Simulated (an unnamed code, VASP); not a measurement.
**CsCl: VASP beside the unnamed code**

```xyz
2
Lattice="3.9581 0.0000 0.0000 0.0000 3.9581 0.0000 0.0000 0.0000 4.2879" Properties=species:S:1:pos:R:3 pbc="T T T"
Cs    0.0000    0.0000    0.0000
Cl    1.9790    1.9790    2.1440
```

Change from the starting cell: strain -0.040 along x and y, +0.040 along z, atoms carried along.

Alike in both runs: task single point; functional r2SCAN; k mesh 6 × 6 × 6; occupations gaussian, width 0.05 eV; no spin polarisation.

|  | VASP | unnamed code |
| --- | --- | --- |
| version | VASP 6.6.1 | unnamed code |
| potentials or method | VASP PAW PBE potentials, release 64 (Cs_sv, Cl) | scalar-relativistic, plane waves, PAW |
| plane-wave cutoff (eV) | 550 | 500 |
| valence electrons in the cell | 16 | 16 |

```tsv
	VASP	unnamed code	unnamed code less VASP
gap on the k mesh at the Fermi level (eV)	5.60	5.60	+0.006
least direct gap on the mesh (eV)	5.60	5.60	+0.006
pressure (GPa)	1.2	1.1	-0.06
traceless stress, the component that is largest in VASP (GPa)	-1.56	-1.56	+0.006
```

VASP's potentials were made for PBE, not for r2SCAN.

Spin-orbit coupling is off throughout.

Cost of the runs:

|  | VASP | unnamed code |
| --- | --- | --- |
| wall time | not given | 6.1 s |
| run on | 1 core | 1 thread |
| processor | Intel Xeon 8259CL | Arm Neoverse V1 |
| launch command | `mpirun -np 1 vasp_std > vasp.out` | `dft run input.yaml --threads 1 --pin off --max-ram 2560MiB --backend cpu --events-out ev --progress --plain --runs-dir out` |

Each time is that of a single run on a shared host, so it is rough. A run may also have computed things that aren't shown. The unnamed code was a development build.
